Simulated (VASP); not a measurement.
## PdPt2Se6: single point with PBE

The system is PdPt2Se6.

```xyz
9
Lattice="3.2580 1.8810 5.8902 -3.2580 1.8810 5.8902 0.0000 -3.7621 5.8902" Properties=species:S:1:pos:R:3 pbc="T T T"
Pd    0.0000    0.0000    0.0000
Pt    0.0000    0.0000    5.8902
Pt    0.0000    0.0000   11.7803
Se   -2.1720    0.0000    7.2177
Se    1.0860   -1.8810    7.2177
Se    1.0860    1.8810    7.2177
Se   -1.0860   -1.8810   10.4527
Se   -1.0860    1.8810   10.4527
Se    2.1720    0.0000   10.4527
```

```json
{
  "Program": "VASP 6.6.1",
  "Task": "single point",
  "Functional": "PBE",
  "Potentials or basis": "VASP PAW PBE potentials, release 64 (Pd, Pt, Se)",
  "Cutoff": "500 eV",
  "k mesh": "3 × 3 × 3",
  "Occupations": "gaussian, width 0.1 eV",
  "Spin": "no spin polarisation"
}
```

The pressure is -1.4 GPa. The largest force is 0.279 eV/Å and the band gap on the k mesh is 0.42 eV (least direct gap 0.71 eV).

Forces in eV/Å, atoms in the order of the input:
```
Pd   0.000  0.000  0.000
Pt   0.000  0.000 -0.009
Pt   0.000  0.000  0.009
Se   0.026 -0.033 -0.276
Se   0.016  0.039 -0.276
Se  -0.042 -0.006 -0.276
Se   0.042  0.006  0.276
Se  -0.016 -0.039  0.276
Se  -0.026  0.033  0.276
```

Levels at points of the mesh, in eV from the valence-band top:
```
           k point  band 30  band 31  band 32  band 33  band 34  band 35  band 36  band 37
(0.00, 0.00, 0.00)    -1.63    -0.50    -0.50     0.00     1.00     1.00     1.43     1.43
```

Run time: 2 min on 1 thread of Intel(R) Xeon(R) Processor (Emerald Rapids), with other jobs on the host, peak memory 0.4 GiB.

Caveat: spin-orbit coupling is left out, which moves the levels of the heavy elements. A k mesh can miss the band edges.
